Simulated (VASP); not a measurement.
# ZrO2 (Baddeleyite) (Pca2_1) in VASP: settings compared

ZrO2 (Baddeleyite) is run at these levels: PBE, r2SCAN; tasks: electric field gradients.

Everything below comes from runs of VASP 6.6.1. Logs are shortened: lines on timing, memory, paths and dates and some standing lists are left out, and cuts for length are marked.

### Step 1. The cell of the first run

Symmetry: Pca2_1, No. 29, orthorhombic system. Conventional cell: a = 5.260 Å, b = 5.068 Å, c = 5.077 Å, α = 90.00°, β = 90.00°, γ = 90.00°. Within 2.7 Å of Zr (site symmetry 1) lie 7 O at 2.05 to 2.26 Å. O (site symmetry 1) has 3 Zr at 2.05 to 2.15 Å and 1 O at 2.53 Å within 2.7 Å. Within 2.8 Å of O (site symmetry 1) lie 4 Zr at 2.11 to 2.26 Å and 5 O at 2.53 to 2.66 Å.

### Step 2. Electric field gradients, PBE

Input file INCAR:

```
SYSTEM = ZrO2
PREC     = Accurate       ! precision mode
ENCUT    = 520            ! plane-wave cutoff, eV
EDIFF    = 1E-8           ! SCF threshold, eV
ISMEAR   = -1             ! smearing method
SIGMA    = 0.02           ! smearing width, eV
LREAL    = .False.        ! projectors in reciprocal space
LASPH    = .True.         ! aspherical terms in the spheres
NELM     = 100            ! most SCF steps
ALGO     = Normal         ! electronic algorithm
ISIF     = 2              ! what is computed and relaxed
LWAVE    = .False.        ! write WAVECAR
LCHARG   = .False.        ! write CHGCAR
GGA      = PE             ! functional
LEFG     = .True.       
NBANDS   = 60             ! bands
```

Input file KPOINTS:

```
regular mesh
0
Gamma
  4 5 5
  0 0 0
```

Input file POSCAR:

```
ZrO2
1.0
    5.2600000000      0.0000000000      0.0000000000
    0.0000000000      5.0680000000      0.0000000000
    0.0000000000      0.0000000000      5.0770000000
Zr O
4 8
Direct
    0.9700000000      0.7330000000      0.7500000000
    0.0300000000      0.2670000000      0.2500000000
    0.4700000000      0.2670000000      0.7500000000
    0.5300000000      0.7330000000      0.2500000000
    0.6390000000      0.9320000000      0.8940000000
    0.3610000000      0.0680000000      0.3940000000
    0.1390000000      0.0680000000      0.8940000000
    0.8610000000      0.9320000000      0.3940000000
    0.7710000000      0.4630000000      0.0000000000
    0.2290000000      0.5370000000      0.5000000000
    0.2710000000      0.5370000000      0.0000000000
    0.7290000000      0.4630000000      0.5000000000
```

Potentials or basis: VASP PAW PBE potentials, release 64 (Zr_sv, O).

Run with:

```console
$ cat potpaw_PBE.64/Zr_sv/POTCAR potpaw_PBE.64/O/POTCAR > POTCAR
$ mpirun -np 1 vasp_std > vasp.out
```

OUTCAR:

```text
SYSTEM = ZrO2
   PREC = Accurate
   ENCUT = 520
   EDIFF = 1E-8
   ISMEAR = -1
   LREAL = .False.
   LASPH = .True.
   NELM = 100
   ISIF = 2
   GGA = PE

 ion  position               nearest neighbor table
   1  0.970  0.733  0.750-   7 2.05  10 2.11   9 2.14   5 2.14   8 2.15  12 2.26  11 2.26   4 3.44
                             4 3.44   2 3.48   2 3.48   3 3.53   3 3.53   2 3.72   2 3.72   3 3.77
   2  0.030  0.267  0.250-   8 2.05   9 2.11  10 2.14   6 2.14   7 2.15  11 2.26  12 2.26   3 3.44
                             3 3.44   1 3.48   1 3.48   4 3.53   4 3.53   1 3.72   1 3.72   4 3.77
   3  0.470  0.267  0.750-   5 2.05  12 2.11  11 2.14   7 2.14   6 2.15  10 2.26   9 2.26   2 3.44
                             2 3.44   4 3.48   4 3.48   1 3.53   1 3.53   4 3.72   4 3.72   1 3.77
   4  0.530  0.733  0.250-   6 2.05  11 2.11  12 2.14   8 2.14   5 2.15   9 2.26  10 2.26   1 3.44
                             1 3.44   3 3.48   3 3.48   2 3.53   2 3.53   3 3.72   3 3.72   2 3.77
   5  0.639  0.932  0.894-   3 2.05   1 2.14   4 2.15
   6  0.361  0.068  0.394-   4 2.05   2 2.14   3 2.15
   7  0.139  0.068  0.894-   1 2.05   3 2.14   2 2.15
   8  0.861  0.932  0.394-   2 2.05   4 2.14   1 2.15
   9  0.771  0.463  0.000-   2 2.11   1 2.14   4 2.26   3 2.26
  10  0.229  0.537  0.500-   1 2.11   2 2.14   3 2.26   4 2.26
  11  0.271  0.537  0.000-   4 2.11   3 2.14   2 2.26   1 2.26
  12  0.729  0.463  0.500-   3 2.11   4 2.14   1 2.26   2 2.26

  LATTYP: Found a simple orthorhombic cell.
 ALAT       =     5.0680000000
 B/A-ratio  =     1.0017758485
 C/A-ratio  =     1.0378847672

  Lattice vectors:

 A1 = (   0.0000000000,   5.0680000000,   0.0000000000)
 A2 = (   0.0000000000,   0.0000000000,   5.0770000000)
 A3 = (   5.2600000000,   0.0000000000,   0.0000000000)

Analysis of symmetry for initial positions (statically):
=====================================================================
 Subroutine PRICEL returns:
 Original cell was already a primitive cell.

 Routine SETGRP: Setting up the symmetry group for a
 simple orthorhombic supercell.

 Subroutine GETGRP returns: Found  4 space group operations
 (whereof  1 operations were pure point group operations)
 out of a pool of  8 trial point group operations.

The static configuration has the point symmetry C_1 .
 The point group associated with its full space group is C_2v.

Analysis of symmetry for dynamics (positions and initial velocities):
=====================================================================
 Subroutine PRICEL returns:
 Original cell was already a primitive cell.

 Routine SETGRP: Setting up the symmetry group for a
[... 1714 lines left out ...]

 POSITION                                       TOTAL-FORCE (eV/Angst)
 -----------------------------------------------------------------------------------
      5.10220      3.71484      3.80775         0.003168      0.174919      0.154332
      0.15780      1.35316      1.26925        -0.003168     -0.174919      0.154332
      2.47220      1.35316      3.80775         0.003168     -0.174919      0.154332
      2.78780      3.71484      1.26925        -0.003168      0.174919      0.154332
      3.36114      4.72338      4.53884        -0.187647      0.117455     -0.030410
      1.89886      0.34462      2.00034         0.187647     -0.117455     -0.030410
      0.73114      0.34462      4.53884        -0.187647     -0.117455     -0.030410
      4.52886      4.72338      2.00034         0.187647      0.117455     -0.030410
      4.05546      2.34648      0.00000        -0.083340     -0.005122     -0.123922
      1.20454      2.72152      2.53850         0.083340      0.005122     -0.123922
      1.42546      2.72152      0.00000        -0.083340      0.005122     -0.123922
      3.83454      2.34648      2.53850         0.083340     -0.005122     -0.123922
 -----------------------------------------------------------------------------------
    total drift:                               -0.000000      0.000000      0.000114

  FREE ENERGIE OF THE ION-ELECTRON SYSTEM (eV)
  ---------------------------------------------------
  free  energy   TOTEN  =      -114.7369126804 eV

  energy  without entropy=     -114.7369126803  energy(sigma->0) =     -114.73691268

 Electric field gradients (V/A^2)
---------------------------------------------------------------------
 ion       V_xx      V_yy      V_zz      V_xy      V_xz      V_yz
---------------------------------------------------------------------
   1      -1.497   -28.088    29.585    12.096    15.559   -25.449
   2      -1.497   -28.088    29.585    12.096   -15.559    25.449
   3      -1.497   -28.088    29.585   -12.096    15.559    25.449
   4      -1.497   -28.088    29.585   -12.096   -15.559   -25.449
   5      -9.061    -7.735    16.796   -11.904    -7.895    -4.364
   6      -9.061    -7.735    16.796   -11.904     7.895     4.364
   7      -9.061    -7.735    16.796    11.904    -7.895     4.364
   8      -9.061    -7.735    16.796    11.904     7.895    -4.364
   9       3.527     6.411    -9.937    13.803     3.966     5.530
  10       3.527     6.411    -9.937    13.803    -3.966    -5.530
  11       3.527     6.411    -9.937   -13.803     3.966    -5.530
  12       3.527     6.411    -9.937   -13.803    -3.966     5.530
---------------------------------------------------------------------

 Electric field gradients after diagonalization (V/A^2)
 (convention: |V_zz| > |V_xx| > |V_yy|)
----------------------------------------------------------------------
 ion       V_xx      V_yy      V_zz     asymmetry (V_yy - V_xx)/ V_zz
----------------------------------------------------------------------
   1      41.861     2.628   -44.490       0.882
   2      41.861     2.628   -44.490       0.882
   3      41.861     2.628   -44.490       0.882
   4      41.861     2.628   -44.490       0.882
   5      19.061     3.222   -22.283       0.711
   6      19.061     3.222   -22.283       0.711
   7      19.061     3.222   -22.283       0.711
   8      19.061     3.222   -22.283       0.711
   9     -11.646    -8.711    20.357       0.144
  10     -11.646    -8.711    20.357       0.144
  11     -11.646    -8.711    20.357       0.144
  12     -11.646    -8.711    20.357       0.144
----------------------------------------------------------------------

           NMR quadrupolar parameters

 Cq : quadrupolar parameter    Cq=e*Q*V_zz/h
 eta: asymmetry parameters     (V_yy - V_xx)/ V_zz
 Q  : nuclear electric quadrupole moment in mb (millibarn)
----------------------------------------------------------------------
 ion       Cq(MHz)       eta       Q (mb)
----------------------------------------------------------------------
   1      -0.108       0.882       1.000
   2      -0.108       0.882       1.000
   3      -0.108       0.882       1.000
   4      -0.108       0.882       1.000
   5      -0.054       0.711       1.000
   6      -0.054       0.711       1.000
   7      -0.054       0.711       1.000
   8      -0.054       0.711       1.000
   9       0.049       0.144       1.000
  10       0.049       0.144       1.000
  11       0.049       0.144       1.000
  12       0.049       0.144       1.000
----------------------------------------------------------------------
```

stdout:

```text
POSCAR found type information on POSCAR ZrO
 POSCAR found :  2 types and      12 ions
 scaLAPACK will be used
 LDA part: xc-table for (Slater+PW92), standard interpolation
 POSCAR, INCAR and KPOINTS ok, starting setup
 FFT: planning ... GRIDC
 FFT: planning ... GRID_SOFT
 FFT: planning ... GRID
 WAVECAR not read
 entering main loop
ion   1
     0.0000523     0.1479590     0.7314846    -0.4608750    -0.5712519    -0.5438688
     0.0000720     0.1479590     0.7314846    -0.4608750    -0.5712519    -0.5438688
     0.0000992     0.1479590     0.7314846    -0.4608750    -0.5712519    -0.5438688
     0.0001366     0.1479590     0.7314846    -0.4608750    -0.5712519    -0.5438688

     0.0000523   -10.9137535    23.9597048   -23.7064186   -14.7834878   -12.6219168
     0.0000720   -10.9131853    23.9588900   -23.7055052   -14.7829999   -12.6216073
     0.0000992   -10.9122696    23.9575932   -23.7040434   -14.7822239   -12.6211222
     0.0001366   -10.9108006    23.9555400   -23.7017152   -14.7809963   -12.6203663
[... 106 lines left out ...]
     0.0000293    13.0372528     6.1367334     8.1999084    -3.0192475     1.7266723
     0.0000403    13.0372506     6.1367324     8.1999070    -3.0192469     1.7266720
     0.0000555    13.0372469     6.1367308     8.1999047    -3.0192459     1.7266716
     0.0000765    13.0372407     6.1367281     8.1999008    -3.0192443     1.7266710

ion  12
     0.0000293     4.4444722    -2.4283377     2.7985023     0.787
```

Wall time 3.8 min (1 thread of Intel Xeon Platinum 8488C (Sapphire Rapids), shared host); peak memory 0.31 GiB.

What came out:

```
Free energy            : -114.7369 eV
Pressure               : 6.5 GPa
Largest force          : 0.233 eV/Å
Band gap on the k mesh : 3.87 eV, indirect (least direct gap 4.07 eV)
```

Forces on the atoms (eV/Å):
```
Zr   0.003  0.175  0.154
Zr  -0.003 -0.175  0.154
Zr   0.003 -0.175  0.154
Zr  -0.003  0.175  0.154
O   -0.188  0.117 -0.030
O    0.188 -0.117 -0.030
O   -0.188 -0.117 -0.030
O    0.188  0.117 -0.030
O   -0.083 -0.005 -0.124
O    0.083  0.005 -0.124
O   -0.083  0.005 -0.124
O    0.083 -0.005 -0.124
```

Electric field gradients, principal values (V/Å²):
```tsv
atom	least	middle	greatest (by size)
1 Zr	2.628	41.861	-44.490
2 Zr	2.628	41.861	-44.490
3 Zr	2.628	41.861	-44.490
4 Zr	2.628	41.861	-44.490
5 O	3.222	19.061	-22.283
6 O	3.222	19.061	-22.283
7 O	3.222	19.061	-22.283
8 O	3.222	19.061	-22.283
9 O	-8.711	-11.646	20.357
10 O	-8.711	-11.646	20.357
11 O	-8.711	-11.646	20.357
12 O	-8.711	-11.646	20.357
```

Caveat: without QUAD_EFG the Cq values of the log hold for a quadrupole moment of 1 mb, not for the nuclei. A k mesh can miss the band edges.

(Continued in part 2 of 2.)
